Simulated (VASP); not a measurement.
# Ir (Fm-3m) in VASP: single point with LDA

Aim: the single point of Ir with LDA.

Everything below comes from runs of VASP 6.6.1. Logs are shortened: lines on timing, memory, paths and dates and some standing lists are left out, and cuts for length are marked.

### Step 1. The cell of the first run

It takes space group Fm-3m (No. 225, cubic). Conventional cell: a = 3.764 Å, b = 3.764 Å, c = 3.764 Å, α = 90.00°, β = 90.00°, γ = 90.00°. Ir (site symmetry m-3m) has 12 Ir at 2.66 Å within 3.5 Å.

### Step 2. Single point, LDA (13.33 Å³/atom)

File INCAR:

```
PREC = Accurate
ENCUT = 500
EDIFF = 1E-6
ISMEAR = 0
SIGMA = 0.05
LREAL = F
LASPH = T
NELM = 120
ALGO = Normal
ISIF = 2
LWAVE = F
LCHARG = F
NBANDS = 10
GGA_COMPAT = F
```

File KPOINTS:

```
regular mesh
0
Gamma
  18 18 18
```

File POSCAR:

```
Ir
1.0
    0.0000000000      1.8818694144      1.8818694144
    1.8818694144      0.0000000000      1.8818694144
    1.8818694144      1.8818694144      0.0000000000
Ir
1
Direct
    0.0000000000      0.0000000000      0.0000000000
```

Potentials or basis: VASP PAW LDA potentials, release 64 (Ir).

The run is started by

```sh
$ cat potpaw_LDA.64/Ir/POTCAR > POTCAR
$ mpirun -np 1 vasp_std > vasp.out
```

OUTCAR:

```text
PREC = Accurate
   ENCUT = 500
   EDIFF = 1E-6
   ISMEAR = 0
   LREAL = F
   LASPH = T
   NELM = 120
   ISIF = 2

 ion  position               nearest neighbor table
   1  0.000  0.000  0.000-

  LATTYP: Found a face centered cubic cell.
 ALAT       =     3.7637388288

  Lattice vectors:

 A1 = (   0.0000000000,   1.8818694144,   1.8818694144)
 A2 = (   1.8818694144,   0.0000000000,   1.8818694144)
 A3 = (   1.8818694144,   1.8818694144,   0.0000000000)

Analysis of symmetry for initial positions (statically):
=====================================================================
 Subroutine PRICEL returns:
 Original cell was already a primitive cell.

 Routine SETGRP: Setting up the symmetry group for a
 face centered cubic supercell.

 Subroutine GETGRP returns: Found 48 space group operations
 (whereof 48 operations were pure point group operations)
 out of a pool of 48 trial point group operations.

The static configuration has the point symmetry O_h .

Analysis of symmetry for dynamics (positions and initial velocities):
=====================================================================
 Subroutine PRICEL returns:
 Original cell was already a primitive cell.

 Routine SETGRP: Setting up the symmetry group for a
 face centered cubic supercell.

 Subroutine GETGRP returns: Found 48 space group operations
 (whereof 48 operations were pure point group operations)
 out of a pool of 48 trial point group operations.

The dynamic configuration has the point symmetry O_h .

 Subroutine INISYM returns: Found 48 space group operations
 (whereof 48 operations are pure point group operations),
 and found     1 'primitive' translations

----------------------------------------------------------------------------------------

                                     Primitive cell

  volume of cell :      13.3290

  direct lattice vectors                    reciprocal lattice vectors
     0.000000000  1.881869414  1.881869414    -0.265693250  0.265693250  0.265693250
     1.881869414  0.000000000  1.881869414     0.265693250 -0.265693250  0.265693250
     1.881869414  1.881869414  0.000000000     0.265693250  0.265693250 -0.265693250

  length of vectors
     2.661365248  2.661365248  2.661365248     0.460194208  0.460194208  0.460194208

  position of ions in fractional coordinates (direct lattice)
     0.000000000  0.000000000  0.000000000

  ion indices of the primitive-cell ions
   primitive index   ion index
                 1           1

[... 75 lines left out ...]
   IBRION =     -1    ionic relax: 0-MD 1-quasi-New 2-CG
   NFREE  =      0    steps in history (QN), initial steepest desc. (CG)
   ISIF   =      2    stress and relaxation
   ISYM   =      2    0-nonsym 1-usesym 2-fastsym
   POTIM  = 0.5000    time-step for ionic-motion
   TEBEG  =    0.0;   TEEND  =   0.0 temperature during run
   PSTRESS=    0.0 pullay stress
   NELECT =       9.0000    total number of electrons
   NUPDOWN=      -1.0000    fix difference up-down
   EMIN   =  10.00;   EMAX   =-10.00  energy-range for DOS
   EFERMI =   0.00;   METHOD = LEGACY
   ISMEAR =     0;   SIGMA  =   0.05  broadening in eV -4-tet -1-fermi 0-gaus
   EFERMI_NEDOS =   21; number of points for ismear=-14 and -15
   IALGO  =     38    algorithm
   IMIX   =      4    mixing-type and parameters
     AMIX     =   0.40;   BMIX     =  1.00
     AMIX_MAG =   1.60;   BMIX_MAG =  1.00
  volume/ion in A,a.u.               =      13.33        89.95
  Fermi-wavevector in a.u.,A,eV,Ry     =   1.436226  2.714074 28.065360  2.062746
  Thomas-Fermi vector in A             =   2.555438
   LORBIT       =      0    0 simple, 1 ext, 2 COOP (PROOUT), +10 PAW based schemes
   GGA     = CA    functional components
   LHFCALC =     F    Hartree Fock is set to
   AEXX    =    0.0000 exact exchange contribution
   IVDW    =     0    specifies the selected vdW correction
   LEPSILON=     F    determine dielectric tensor
   LRPA    =     F    only Hartree local field effects (RPA)
 non-spin polarized calculation
 Gauss-broadening in eV      SIGMA  =   0.05
  energy-cutoff  :      500.00
  volume of cell :       13.33
 maximum number of plane-waves:       347
   NGX =  9   NGY =  9   NGZ =  9

 number of electron       9.0000000 magnetization

 Free energy of the ion-electron system (eV)
  ---------------------------------------------------
  ext. energy  EPLUGINS =         0.00000000
  ---------------------------------------------------
  free energy    TOTEN  =       -10.29188929 eV

  energy without entropy =      -10.29062731  energy(sigma->0) =      -10.29125830

 E-fermi :  11.4333     XC(G=0): -14.4855

 val. band max:       11.4228732644   @ k =   0.5000   0.2222   0.1111
 cond. band min:      11.4502036629   @ k =   0.3333   0.1111   0.0556
 fundamental gap:      0.0273303985
 Fermi energy:        11.4332725785

 k-point     1 :       0.0000    0.0000    0.0000
  band No.  band energies     occupation
      1      -0.3642      2.00000
      2       7.1042      2.00000
      3       7.1042      2.00000
      4       7.1042      2.00000
      5      10.0992      2.00000
      6      10.0992      2.00000
      7      25.5948      0.00000
      8      31.4980      0.00000
      9      31.4980      0.00000
     10      31.4980      0.00000
[... 287 lines left out ...]
 k-point    24 :      -0.2222    0.0556    0.0000
  band No.  band energies     occupation
      1       1.9541      2.00000
      2       6.4056      2.00000
      3       7.6093      2.00000
      4       7.7058      2.00000
      5       9.7536      2.00000
      6      10.7121      2.00000
      7      25.7917      0.00000
      8      28.7344      0.00000
      9      34.0975      0.00000
     10      35.3714      0.00000

 [... further k-points ...]

------------------------ aborting loop because EDIFF is reached ----------------------------------------

  FORCE on cell =-STRESS in cart. coord.  units (eV):
  Direction    XX          YY          ZZ          XY          YZ          ZX
  --------------------------------------------------------------------------------------
  -------------------------------------------------------------------------------------
  Total        1.6377695      1.6377695      1.6377695      0.0000000     -0.0000000      0.0000000
  in kB      196.8633677    196.8633677    196.8633677      0.0000000     -0.0000000      0.0000000
  external PRESSURE =     196.8633677 kB  Pullay stress =       0.0000000 kB

 VOLUME and BASIS-vectors are now :
 -----------------------------------------------------------------------------
  energy-cutoff  :      500.00
  volume of cell :       13.33
      direct lattice vectors                 reciprocal lattice vectors
     0.000000000  1.881869414  1.881869414    -0.265693250  0.265693250  0.265693250
     1.881869414  0.000000000  1.881869414     0.265693250 -0.265693250  0.265693250
     1.881869414  1.881869414  0.000000000     0.265693250  0.265693250 -0.265693250

 POSITION                                       TOTAL-FORCE (eV/Angst)
 -----------------------------------------------------------------------------------
      0.00000      0.00000      0.00000        -0.000000     -0.000000      0.000000
 -----------------------------------------------------------------------------------
    total drift:                                0.000000      0.000000      0.000000

  FREE ENERGIE OF THE ION-ELECTRON SYSTEM (eV)
  ---------------------------------------------------
  free  energy   TOTEN  =       -10.2918892938 eV

  energy  without entropy=      -10.2906273051  energy(sigma->0) =      -10.29125830
```

It took 23 s on 1 thread of Intel Xeon 8481C, shared host; peak memory 0.14 GiB.

What came out:

```yaml
Free_energy: -10.2919 eV
Pressure: 19.7 GPa
Band_gap_on_the_k_mesh: zero (an odd number of electrons rules out a gap without spin polarisation)
```

Caveat: the cell stands under pressure; spin-orbit coupling is left out, which moves the levels of the heavy elements.

The gap in the log of VASP goes by the Fermi energy; the results here count the filled bands.